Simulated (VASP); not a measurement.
# Al3Cu (P4/mmm) in VASP: further runs

The runs below take Al3Cu through single point, with r2SCAN.

Program: VASP 6.6.1. These are calculated values, not measurements. Logs are shortened: lines on timing, memory, paths and dates and some standing lists are left out, and cuts for length are marked.

### Step 1. The cell of the first run

It takes space group P4/mmm (No. 123, tetragonal). Conventional cell: a = 2.778 Å, b = 2.778 Å, c = 7.516 Å, α = 90.00°, β = 90.00°, γ = 90.00°. Within 4.0 Å of Al (site symmetry 4/mmm) lie 16 Al at 2.78 to 3.93 Å and 2 Cu at 3.76 Å. Al (site symmetry 4mm) has 4 Cu at 2.58 Å and 9 Al at 2.78 to 3.36 Å within 3.4 Å. Within 3.4 Å of Cu (site symmetry 4/mmm) lie 8 Al at 2.58 Å and 4 Cu at 2.78 Å.

### Step 2. Single point, r2SCAN (uniaxial strain along c: -1.0 %, then relaxed in part)

File POSCAR:

```
Al3Cu
1.0
    2.7780650448      0.0000000000      0.0000000000
    0.0000000000      2.7780650448      0.0000000000
    0.0000000000      0.0000000000      7.5159444822
Al Cu
3 1
Direct
    0.0000000000      0.0000000000      0.5000000000
    0.5000000000      0.5000000000      0.2233745414
    0.5000000000      0.5000000000      0.7766254586
    0.0000000000      0.0000000000      0.0000000000
```

File INCAR.step1:

```
PREC = Accurate
ENCUT = 520
ISMEAR = 0
SIGMA = 0.1
LREAL = F
LASPH = T
NELM = 80
NBANDS = 18
GGA = PE
ALGO = Normal
EDIFF = 1E-4
LWAVE = T
LCHARG = F
```

File INCAR.step2:

```
PREC = Accurate
ENCUT = 520
EDIFF = 1E-6
ISMEAR = 0
SIGMA = 0.1
LREAL = F
LASPH = T
NELM = 80
ALGO = Normal
ISIF = 2
LWAVE = F
LCHARG = F
METAGGA = R2SCAN
LMIXTAU = T
NBANDS = 18
ISTART = 1
```

File KPOINTS:

```
Automatic mesh
0
Gamma
  18 18 8
```

Potentials or basis: VASP PAW PBE potentials, release 64 (Al, Cu).

Started as:

```console
$ cat potpaw_PBE.64/Al/POTCAR potpaw_PBE.64/Cu/POTCAR > POTCAR
$ cp INCAR.step1 INCAR
$ mpirun -np 1 vasp_std > vasp.out
$ cp INCAR.step2 INCAR
$ mpirun -np 1 vasp_std > vasp.out
```

OUTCAR:

```text
PREC = Accurate
   ENCUT = 520
   EDIFF = 1E-6
   ISMEAR = 0
   LREAL = F
   LASPH = T
   NELM = 80
   ISIF = 2
   METAGGA = R2SCAN
   ISTART = 1

 ion  position               nearest neighbor table
   1  0.000  0.000  0.500-   2 2.86   3 2.86   2 2.86   3 2.86   2 2.86   3 2.86   2 2.86   3 2.86

   2  0.500  0.500  0.223-   4 2.58   4 2.58   4 2.58   4 2.58   1 2.86   1 2.86   1 2.86   1 2.86
                             3 3.36
   3  0.500  0.500  0.777-   4 2.58   4 2.58   4 2.58   4 2.58   1 2.86   1 2.86   1 2.86   1 2.86
                             2 3.36
   4  0.000  0.000  0.000-   2 2.58   3 2.58   2 2.58   3 2.58   2 2.58   3 2.58   2 2.58   3 2.58

  LATTYP: Found a simple tetragonal cell.
 ALAT       =     2.7780650448
 C/A-ratio  =     2.7054602254

  Lattice vectors:

 A1 = (   2.7780650448,   0.0000000000,   0.0000000000)
 A2 = (   0.0000000000,   2.7780650448,   0.0000000000)
 A3 = (   0.0000000000,   0.0000000000,   7.5159444822)

Analysis of symmetry for initial positions (statically):
=====================================================================
 Subroutine PRICEL returns:
 Original cell was already a primitive cell.

 Routine SETGRP: Setting up the symmetry group for a
 simple tetragonal supercell.

 Subroutine GETGRP returns: Found 16 space group operations
 (whereof 16 operations were pure point group operations)
 out of a pool of 16 trial point group operations.

The static configuration has the point symmetry D_4h.

Analysis of symmetry for dynamics (positions and initial velocities):
=====================================================================
 Subroutine PRICEL returns:
 Original cell was already a primitive cell.

 Routine SETGRP: Setting up the symmetry group for a
 simple tetragonal supercell.

 Subroutine GETGRP returns: Found 16 space group operations
 (whereof 16 operations were pure point group operations)
 out of a pool of 16 trial point group operations.

The dynamic configuration has the point symmetry D_4h.

 Subroutine INISYM returns: Found 16 space group operations
 (whereof 16 operations are pure point group operations),
 and found     1 'primitive' translations

----------------------------------------------------------------------------------------

                                     Primitive cell

  volume of cell :      58.0054

  direct lattice vectors                    reciprocal lattice vectors
     2.778065045  0.000000000  0.000000000     0.359962774  0.000000000  0.000000000
     0.000000000  2.778065045  0.000000000     0.000000000  0.359962774  0.000000000
     0.000000000  0.000000000  7.515944482     0.000000000  0.000000000  0.133050477

  length of vectors
     2.778065045  2.778065045  7.515944482     0.359962774  0.359962774  0.133050477

  position of ions in fractional coordinates (direct lattice)
     0.000000000  0.000000000  0.500000000
     0.500000000  0.500000000  0.223374541
     0.500000000  0.500000000  0.776625459
     0.000000000  0.000000000  0.000000000

  ion indices of the primitive-cell ions
   primitive index   ion index
                 1           1
                 2           2
                 3           3
                 4           4

----------------------------------------------------------------------------------------

 KPOINTS: Automatic mesh

Automatic generation of k-mesh.
 Grid dimensions read from file:
 generate k-points for:   18   18    8

 Generating k-lattice:

  Cartesian coordinates                     Fractional coordinates (reciprocal lattice)
     0.019997932  0.000000000  0.000000000     0.055555556  0.000000000  0.000000000
     0.000000000  0.019997932  0.000000000     0.000000000  0.055555556  0.000000000
     0.000000000  0.000000000  0.016631310     0.000000000  0.000000000  0.125000000

  Length of vectors
     0.019997932  0.019997932  0.016631310

  Shift w.r.t. Gamma in fractional coordinates (k-lattice)
     0.000000000  0.000000000  0.000000000

 Subroutine IBZKPT returns following result:
 ===========================================

 Found    275 irreducible k-points:

 Following reciprocal coordinates:
            Coordinates               Weight
  0.000000  0.000000  0.000000      1.000000
  0.055556  0.000000  0.000000      4.000000
  0.111111  0.000000  0.000000      4.000000
  0.166667  0.000000  0.000000      4.000000
  0.222222  0.000000  0.000000      4.000000
  0.277778  0.000000  0.000000      4.000000
[... 16 lines left out ...]
  0.277778  0.111111  0.000000      8.000000
  0.333333  0.111111  0.000000      8.000000
 [... further k-points ...]
   k-points           NKPTS =    275   k-points in BZ     NKDIM =    275   number of bands    NBANDS=     18
   number of dos      NEDOS =    301   number of ions     NIONS =      4
   total plane-waves  NPLWV =  32256
   dimension x,y,z NGX =    24 NGY =   24 NGZ =   56
   dimension x,y,z NGXF=    48 NGYF=   48 NGZF=  112
   ions per type =               3   1
   NGX,Y,Z   is equivalent  to a cutoff of  14.36, 14.36, 12.39 a.u.
   NGXF,Y,Z  is equivalent  to a cutoff of  28.72, 28.72, 24.77 a.u.
 SYSTEM =  unknown system
   PREC   = accura    normal or accurate (medium, high low for compatibility)
   ISTART =      1    job   : 0-new  1-cont  2-samecut
   ICHARG =      0    charge: 1-file 2-atom 10-const
   ISPIN  =      1    spin polarized calculation?
   LNONCOLLINEAR =      F non collinear calculations
   LSORBIT =      F    spin-orbit coupling
   LASPH  =      T    aspherical Exc in radial PAW
   ENCUT  =  520.0 eV  38.22 Ry    6.18 a.u.   5.17  5.17 13.97*2*pi/ulx,y,z
   NELM   =     80;   NELMIN=  2; NELMDL=  0     # of ELM steps
   EDIFF  = 0.1E-05   stopping-criterion for ELM
   LREAL  =      F    real-space projection
   EDIFFG = 0.1E-04   stopping-criterion for IOM
   NSW    =      0    number of steps for IOM
   IBRION =     -1    ionic relax: 0-MD 1-quasi-New 2-CG
   NFREE  =      0    steps in history (QN), initial steepest desc. (CG)
   ISIF   =      2    stress and relaxation
   ISYM   =      2    0-nonsym 1-usesym 2-fastsym
   POTIM  = 0.5000    time-step for ionic-motion
   TEBEG  =    0.0;   TEEND  =   0.0 temperature during run
   PSTRESS=    0.0 pullay stress
   NELECT =      20.0000    total number of electrons
   NUPDOWN=      -1.0000    fix difference up-down
   EMIN   =  10.00;   EMAX   =-10.00  energy-range for DOS
   EFERMI =   0.00;   METHOD = LEGACY
   ISMEAR =     0;   SIGMA  =   0.10  broadening in eV -4-tet -1-fermi 0-gaus
   EFERMI_NEDOS =   21; number of points for ismear=-14 and -15
   IALGO  =     38    algorithm
   IMIX   =      4    mixing-type and parameters
     AMIX     =   0.40;   BMIX     =  1.00
     AMIX_MAG =   1.60;   BMIX_MAG =  1.00
  volume/ion in A,a.u.               =      14.50        97.86
  Fermi-wavevector in a.u.,A,eV,Ry     =   1.147965  2.169340 17.930084  1.317824
  Thomas-Fermi vector in A             =   2.284642
   LORBIT       =      0    0 simple, 1 ext, 2 COOP (PROOUT), +10 PAW based schemes
   METAGGA = R2SCAN    functional components
   LHFCALC =     F    Hartree Fock is set to
   AEXX    =    0.0000 exact exchange contribution
   IVDW    =     0    specifies the selected vdW correction
   LEPSILON=     F    determine dielectric tensor
   LRPA    =     F    only Hartree local field effects (RPA)
 non-spin polarized calculation
 Gauss-broadening in eV      SIGMA  =   0.10
  energy-cutoff  :      520.00
  volume of cell :       58.01
 maximum number of plane-waves:      1580
 NGX is ok and might be reduce to    24

 number of electron      20.0000014 magnetization

 Free energy of the ion-electron system (eV)
  ---------------------------------------------------
  ext. energy  EPLUGINS =         0.00000000
  ---------------------------------------------------
  free energy    TOTEN  =       -31.42619531 eV

  energy without entropy =      -31.42099651  energy(sigma->0) =      -31.42359591

 E-fermi :   8.5836     XC(G=0): -11.7259

 val. band max:        8.5691184371   @ k =   0.2222   0.1667   0.0000
 cond. band min:       8.5850217577   @ k =   0.5000   0.4444   0.5000
 fundamental gap:      0.0159033206
 Fermi energy:         8.5835751240

 k-point     1 :       0.0000    0.0000    0.0000
  band No.  band energies     occupation
      1      -3.3822      2.00000
      2      -0.7891      2.00000
      3      -0.4326      2.00000
      4       3.8520      2.00000
      5       3.9433      2.00000
      6       4.7820      2.00000
[... 10 lines left out ...]
     17      18.3222      0.00000
     18      18.3222      0.00000

 k-point     2 :       0.0556    0.0000    0.0000
  band No.  band energies     occupation
      1      -3.3189      2.00000
      2      -0.7316      2.00000
      3      -0.3693      2.00000
      4       3.8632      2.00000
      5       3.9604      2.00000
      6       4.7401      2.00000
[... 10 lines left out ...]
     17      18.3914      0.00000
     18      18.6259      0.00000

 k-point     3 :       0.1111    0.0000    0.0000
  band No.  band energies     occupation
      1      -3.1293      2.00000
      2      -0.5597      2.00000
      3      -0.1799      2.00000
      4       3.8935      2.00000
      5       4.0099      2.00000
      6       4.6328      2.00000
[... 10 lines left out ...]
     17      18.5979      0.00000
     18      19.0106      0.00000

 k-point     4 :       0.1667    0.0000    0.0000
  band No.  band energies     occupation
      1      -2.8143      2.00000
      2      -0.2758      2.00000
      3       0.1337      2.00000
      4       3.9355      2.00000
      5       4.0840      2.00000
      6       4.4941      2.00000
[... 10 lines left out ...]
     17      18.9380      0.00000
     18      19.1535      0.00000

 k-point     5 :       0.2222    0.0000    0.0000
  band No.  band energies     occupation
      1      -2.3757      2.00000
      2       0.1157      2.00000
      3       0.5681      2.00000
      4       3.9791      2.00000
      5       4.1651      2.00000
      6       4.3501      2.00000
[... 10 lines left out ...]
     17      18.9806      0.00000
     18      19.4048      0.00000

 k-point     6 :       0.2778    0.0000    0.0000
  band No.  band energies     occupation
      1      -1.8159      2.00000
      2       0.6064      2.00000
      3       1.1171      2.00000
      4       4.0014      2.00000
      5       4.2152      2.00000
      6       4.2252      2.00000
[... 10 lines left out ...]
     17      19.0149      0.00000
     18      19.4348      0.00000

 k-point     7 :       0.3333    0.0000    0.0000
  band No.  band energies     occupation
      1      -1.1386      2.00000
      2       1.1795      2.00000
      3       1.7687      2.00000
      4       3.9129      2.00000
      5       4.0955      2.00000
      6       4.2406      2.00000
[... 10 lines left out ...]
     17      19.6149      0.00000
     18      19.9903      0.00000

 k-point     8 :       0.3889    0.0000    0.0000
  band No.  band energies     occupation
      1      -0.3496      2.00000
      2       1.7980      2.00000
      3       2.4923      2.00000
      4       3.4555      2.00000
      5       3.9890      2.00000
      6       4.2416      2.00000
[... 10 lines left out ...]
     17      20.2946      0.00000
     18      20.6469      0.00000
[... 229 lines left out ...]
     17      18.9797      0.00000
     18      20.9619      0.00000

 k-point    20 :       0.1111    0.1111    0.0000
  band No.  band energies     occupation
      1      -2.8772      2.00000
      2      -0.3321      2.00000
      3       0.0711      2.00000
      4       3.9451      2.00000
      5       4.0681      2.00000
      6       4.6439      2.00000
[... 10 lines left out ...]
     17      20.0100      0.00000
     18      20.5285      0.00000

 k-point    21 :       0.1667    0.1111    0.0000
  band No.  band energies     occupation
      1      -2.5633      2.00000
      2      -0.0506      2.00000
      3       0.3824      2.00000
      4       3.9978      2.00000
      5       4.1339      2.00000
      6       4.5244      2.00000
[... 10 lines left out ...]
     17      20.2637      0.00000
     18      20.8493      0.00000

 k-point    22 :       0.2222    0.1111    0.0000
  band No.  band energies     occupation
      1      -2.1263      2.00000
      2       0.3367      2.00000
      3       0.8128      2.00000
      4       4.0527      2.00000
      5       4.2062      2.00000
      6       4.3846      2.00000
[... 10 lines left out ...]
     17      18.8695      0.00000
     18      20.0959      0.00000

 k-point    23 :       0.2778    0.1111    0.0000
  band No.  band energies     occupation
      1      -1.5687      2.00000
      2       0.8206      2.00000
      3       1.3551      2.00000
      4       4.0808      2.00000
      5       4.2509      2.00000
      6       4.2603      2.00000
[... 10 lines left out ...]
     17      17.4847      0.00000
     18      18.9688      0.00000

 k-point    24 :       0.3333    0.1111    0.0000
  band No.  band energies     occupation
      1      -0.8945      2.00000
      2       1.3823      2.00000
      3       1.9956      2.00000
      4       3.9806      2.00000
      5       4.1312      2.00000
      6       4.2952      2.00000
[... 10 lines left out ...]
     17      17.0656      0.00000
     18      18.4156      0.00000

 [... further k-points ...]

------------------------ aborting loop because EDIFF is reached ----------------------------------------

  FORCE on cell =-STRESS in cart. coord.  units (eV):
  Direction    XX          YY          ZZ          XY          YZ          ZX
  --------------------------------------------------------------------------------------
  -------------------------------------------------------------------------------------
  Total       -0.0689683     -0.0689683      0.6314473      0.0000000      0.0000000      0.0000000
  in kB       -1.9049870     -1.9049870     17.4413170      0.0000000      0.0000000      0.0000000
  external PRESSURE =       4.5437810 kB  Pullay stress =       0.0000000 kB

 VOLUME and BASIS-vectors are now :
 -----------------------------------------------------------------------------
  energy-cutoff  :      520.00
  volume of cell :       58.01
      direct lattice vectors                 reciprocal lattice vectors
     2.778065045  0.000000000  0.000000000     0.359962774  0.000000000  0.000000000
     0.000000000  2.778065045  0.000000000     0.000000000  0.359962774  0.000000000
     0.000000000  0.000000000  7.515944482     0.000000000  0.000000000  0.133050477

 POSITION                                       TOTAL-FORCE (eV/Angst)
 -----------------------------------------------------------------------------------
      0.00000      0.00000      3.75797         0.000000      0.000000      0.000000
      1.38903      1.38903      1.67887         0.000000     -0.000000      0.017916
      1.38903      1.38903      5.83707        -0.000000     -0.000000     -0.017916
      0.00000      0.00000      0.00000         0.000000      0.000000      0.000000
 -----------------------------------------------------------------------------------
    total drift:                                0.000000      0.000000     -0.000000

  FREE ENERGIE OF THE ION-ELECTRON SYSTEM (eV)
  ---------------------------------------------------
  free  energy   TOTEN  =       -31.4261953097 eV

  energy  without entropy=      -31.4209965105  energy(sigma->0) =      -31.42359591
```

It took 6.8 min on 1 thread of Intel Xeon 6975P-C (Granite Rapids), shared host; peak memory 0.38 GiB.

What came out:

```
Free energy            : -31.4262 eV
Pressure               : 0.5 GPa
Largest force          : 0.018 eV/Å
Band gap on the k mesh : zero (bands 10 and 11 overlap by 6.64 eV)
```

Forces on the atoms (eV/Å):
```
Al   0.000  0.000  0.000
Al   0.000  0.000  0.018
Al   0.000  0.000 -0.018
Cu   0.000  0.000  0.000
```

Stress tensor (GPa, compression positive):
```
-0.19  0.00  0.00
 0.00 -0.19  0.00
 0.00  0.00  1.74
```

Levels at points of the mesh, in eV from the Fermi level:
```
           k point  band 8  band 9  band 10  band 11  band 12  band 13
(0.00, 0.00, 0.00)   -3.41   -1.85     0.73     6.57     7.03     7.03
(0.50, 0.00, 0.00)   -3.83   -3.70    -2.45    -1.96     2.89     4.18
(0.50, 0.50, 0.00)   -0.58   -0.41     0.11     0.11     0.47     0.47
(0.00, 0.00, 0.50)   -3.71   -3.41     4.57     6.12     6.56     7.63
(0.50, 0.00, 0.50)   -3.70   -2.80    -1.08    -0.97     0.10     1.00
(0.50, 0.50, 0.50)   -1.87   -1.87    -0.62    -0.59     0.56     1.91
```

Caveat: the cell differs from its parent crystal (uniaxial strain along c: -1.0 %, then relaxed in part); the PAW data sets were made with another functional, which shifts forces and pressure a little.

### Step 3. Single point, r2SCAN (uniaxial strain along c: -1.0 %)

File POSCAR:

```
Al3Cu
1.0
    2.7807153160      0.0000000000      0.0000000000
    0.0000000000      2.7807153160      0.0000000000
    0.0000000000      0.0000000000      7.5159444822
Al Cu
3 1
Direct
    0.0000000000      0.0000000000      0.5000000000
    0.5000000000      0.5000000000      0.2226430006
    0.5000000000      0.5000000000      0.7773569994
    0.0000000000      0.0000000000      0.0000000000
```

File INCAR.step1:

```
SYSTEM = Al3Cu
PREC = Accurate
ENCUT = 520
ISMEAR = 0
SIGMA = 0.1
LREAL = .FALSE.
LASPH = .TRUE.
NELM = 100
NBANDS = 18
GGA = PE
ALGO = Normal
EDIFF = 1E-4
LWAVE = .TRUE.
LCHARG = .FALSE.
```

File INCAR.step2:

```
SYSTEM = Al3Cu
PREC = Accurate
ENCUT = 520
EDIFF = 1E-6
ISMEAR = 0
SIGMA = 0.1
LREAL = .FALSE.
LASPH = .TRUE.
NELM = 100
ALGO = Normal
ISIF = 2
LWAVE = .FALSE.
LCHARG = .FALSE.
METAGGA = R2SCAN
LMIXTAU = .TRUE.
NBANDS = 18
ISTART = 1
```

File KPOINTS:

```
Automatic mesh
0
G
  18 18 8
  0 0 0
```

Potentials or basis: VASP PAW PBE potentials, release 64 (Al, Cu).

Started as:

```console
$ cat potpaw_PBE.64/Al/POTCAR potpaw_PBE.64/Cu/POTCAR > POTCAR
$ cp INCAR.step1 INCAR
$ mpirun -np 1 vasp_std > vasp.out
$ cp INCAR.step2 INCAR
$ mpirun -np 1 vasp_std > vasp.out
```

Run time: 7.2 min. Hardware: 1 thread of Intel Xeon 6975P-C (Granite Rapids), shared host; peak memory 0.39 GiB.

It converged, with:

```
Free energy            : -31.4256 eV
Pressure               : 0.3 GPa
Largest force          : 0.051 eV/Å
Band gap on the k mesh : zero (bands 10 and 11 overlap by 6.67 eV)
```

Forces on the atoms (eV/Å):
```
Al   0.000  0.000  0.000
Al   0.000  0.000  0.051
Al   0.000  0.000 -0.051
Cu   0.000  0.000  0.000
```

Stress tensor (GPa, compression positive):
```
-0.37  0.00  0.00
 0.00 -0.37  0.00
 0.00  0.00  1.65
```

Levels at points of the mesh, in eV from the Fermi level:
| k point | band 7 | band 8 | band 9 | band 10 | band 11 | band 12 | band 13 | band 14 |
| --- | --- | --- | --- | --- | --- | --- | --- | --- |
| (0.00, 0.00, 0.00) | -3.81 | -3.42 | -1.83 | 0.73 | 6.57 | 7.01 | 7.01 | 8.26 |
| (0.50, 0.00, 0.00) | -3.91 | -3.83 | -3.71 | -2.45 | -1.98 | 2.89 | 4.19 | 4.45 |
| (0.50, 0.50, 0.00) | -2.80 | -0.57 | -0.41 | 0.09 | 0.09 | 0.47 | 0.47 | 0.61 |
| (0.00, 0.00, 0.50) | -3.81 | -3.70 | -3.42 | 4.58 | 6.12 | 6.57 | 7.62 | 7.62 |
| (0.50, 0.00, 0.50) | -3.91 | -3.71 | -2.81 | -1.08 | -0.97 | 0.10 | 1.00 | 9.29 |
| (0.50, 0.50, 0.50) | -2.03 | -1.85 | -1.85 | -0.60 | -0.59 | 0.55 | 1.89 | 3.42 |

Caveat: the cell differs from its parent crystal (uniaxial strain along c: -1.0 %); the PAW data sets were made with another functional, which shifts forces and pressure a little.
